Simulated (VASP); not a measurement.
Wanted: the native input for a VASP 6.6.1 run.

```
Task                   : single point
Functional             : revPBE
Potentials or basis    : VASP PAW PBE potentials, release 64 (Mn_pv)
Cutoff                 : 520 eV
k mesh                 : 16 × 16 × 9
Occupations            : fermi-dirac, width 0.1 eV
Spin                   : no spin polarisation
Dipole correction      : no
Further INCAR settings : ALGO = Normal; EDIFF = 1e-07; NBANDS = 20
```

The structure of Mn lies in POSCAR:

```
Mn
1.0
    2.4269551705      0.0000000000      0.0000000000
   -1.2134775852      2.1018048315      0.0000000000
    0.0000000000      0.0000000000      3.9234306274
Mn
2
Direct
    0.3333333333      0.6666666667      0.2500000000
    0.6666666667      0.3333333333      0.7500000000
```

This cell differs from its parent crystal: volume scaled by 0.92.

The input as run:

INCAR

```
ALGO = Normal
EDIFF = 1E-7
ENCUT = 520
GGA = RE
ISIF = 2
ISMEAR = -1
LASPH = True
LCHARG = False
LREAL = False
LWAVE = False
NBANDS = 20
NELM = 60
PREC = Accurate
SIGMA = 0.1
```

KPOINTS

```
k-points
0
Gamma
  16 16 9
```

Potentials or basis: VASP PAW PBE potentials, release 64 (Mn_pv).

The run is started by

```sh
$ cat potpaw_PBE.64/Mn_pv/POTCAR > POTCAR
$ mpirun -np 1 vasp_std > vasp.out
```

It gave:

```json
{
  "Pressure": "26.8 GPa",
  "Band gap on the k mesh": "zero (band 13 reaches 12.58 eV, above the bottom of band 14 at 10.41 eV)"
}
```

Caveat: the PAW data sets were made with another functional, which shifts forces and pressure a little; the run has no spin polarisation.

It took 32 s on 1 thread of AMD EPYC 9R45 96-Core Processor (Zen 5), on a shared host, peak memory 0.13 GiB.
